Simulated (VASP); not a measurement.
A run of VASP 6.6.1 is set up as follows.

The input INCAR:

```
ALGO = Normal
EDIFF = 1E-6
ENCUT = 520
GGA = PE
ISIF = 2
ISMEAR = 0
LASPH = True
LCHARG = True
LELF = True
LREAL = False
LVHAR = True
LWAVE = False
NBANDS = 19
NELM = 60
PREC = Accurate
SIGMA = 0.05
```

KPOINTS

```
k-points
0
Gamma
  4 4 4
```

File POSCAR:

```
RaBr2
1.0
    5.0298706133      0.0000000000      0.0000000000
   -2.5149353067      4.3559957289      0.0000000000
    0.0000000000      0.0000000000      8.1142252347
Ra Br
1 2
Direct
    0.0000000000      0.0000000000      0.0000000000
    0.3333333333      0.6666666667      0.2520000000
    0.6666666667      0.3333333333      0.7480000000
```

Potentials or basis: VASP PAW PBE potentials, release 64 (Ra_sv, Br).

Run with:

```sh
$ cat potpaw_PBE.64/Ra_sv/POTCAR potpaw_PBE.64/Br/POTCAR > POTCAR
$ mpirun -np 1 vasp_std > vasp.out
```

**Question.** Predict the band gap on the k mesh.

**Answer.** 3.89 eV.

**Question.** Estimate the pressure.

**Answer.** -2.2 GPa.

**Question.** Predict the largest force.

**Answer.** 0.913 eV/Å.

Stress tensor (GPa, compression positive):
```
-1.53  0.00  0.00
 0.00 -1.53  0.00
 0.00  0.00 -3.43
```

Caveat: spin-orbit coupling is left out, which moves the levels of the heavy elements; this functional lacks dispersion, which binds layers or chains, so the pressure and a relaxed spacing across them are unreliable. A k mesh can miss the band edges.

The PBE single point behind this (3 atoms in its input) took 30 s of wall time on one MPI rank of Intel Xeon 6975P-C (Granite Rapids). The host was shared, so the time is rough.
